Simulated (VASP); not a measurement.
**TaAlMo3: single point with PBE**

TaAlMo3:

```
CELL_PARAMETERS angstrom
4.46551 0.22779 0.72497
1.96994 4.02045 0.69251
2.86873 1.97394 9.88085
ATOMIC_POSITIONS crystal
Ta 0.00476 0.00487 0.04289
Ta 0.00483 0.00475 0.54289
Al 0.59683 0.59690 0.15465
Al 0.59687 0.59680 0.65467
Mo 0.19932 0.19931 0.25094
Mo 0.80572 0.80569 0.84120
Mo 0.39327 0.39342 0.96031
Mo 0.39338 0.39331 0.46027
Mo 0.80567 0.80572 0.34121
Mo 0.19934 0.19923 0.75096
```

```yaml
Program: VASP 6.6.1
Task: single point
Functional: PBE
Potentials_or_basis: VASP PAW PBE potentials, release 64 (Ta_pv, Al, Mo_sv)
Cutoff: 520 eV
k_mesh: 4 × 4 × 2
Occupations: gaussian, width 0.1 eV
Spin: no spin polarisation
Dipole_correction: no
Further_INCAR_settings: ALGO = Fast; EDIFF = 1e-07; NBANDS = 67
```

```
Pressure               : 0.2 GPa
Largest force          : 0.018 eV/Å
Band gap on the k mesh : zero (bands 56 and 57 overlap by 1.03 eV)
```

Forces on the atoms (eV/Å):
```
Ta   0.002  0.000 -0.010
Ta   0.001  0.002 -0.011
Al   0.002  0.001 -0.010
Al   0.002  0.001 -0.010
Mo  -0.005 -0.002  0.017
Mo   0.002  0.002 -0.001
Mo  -0.001 -0.003  0.004
Mo  -0.002  0.001  0.007
Mo   0.003  0.000 -0.001
Mo  -0.005 -0.001  0.015
```

Stress tensor (GPa, compression positive):
```
0.21 0.11 0.09
0.11 0.10 0.05
0.09 0.05 0.21
```

Levels at points of the mesh, in eV from the Fermi level:
```csv
k point,band 52,band 53,band 54,band 55,band 56,band 57,band 58,band 59,band 60,band 61
"(0.00, 0.00, 0.00)",-1.31,-1.21,-1.20,-0.58,0.90,0.93,1.03,1.03,1.78,1.81
"(0.50, 0.00, 0.00)",-1.01,-0.84,-0.49,-0.43,-0.08,0.22,0.28,0.59,1.46,1.57
"(0.00, 0.50, 0.00)",-1.01,-0.84,-0.49,-0.43,-0.08,0.22,0.28,0.59,1.46,1.58
"(0.50, 0.50, 0.00)",-1.00,-0.83,-0.50,-0.42,-0.11,0.22,0.27,0.58,1.46,1.55
"(0.00, 0.00, 0.50)",-1.43,-1.42,-1.42,1.01,1.01,1.03,1.03,1.10,1.10,2.08
"(0.50, 0.00, 0.50)",-1.13,-0.85,-0.85,-0.45,-0.45,0.01,0.01,1.33,1.33,1.66
"(0.00, 0.50, 0.50)",-1.13,-0.85,-0.85,-0.45,-0.45,0.01,0.01,1.33,1.33,1.66
"(0.50, 0.50, 0.50)",-1.13,-0.85,-0.85,-0.45,-0.45,-0.01,-0.01,1.32,1.32,1.64
```

Run time: 5.4 min on 1 thread of Intel(R) Xeon(R) Platinum 8488C (Sapphire Rapids) (shared host), peak memory 0.41 GiB.

Caveat: the k points lie up to 0.42 Å⁻¹ apart, too coarse for converged energies and pressures of a metal; spin-orbit coupling is left out, which moves the levels of the heavy elements.
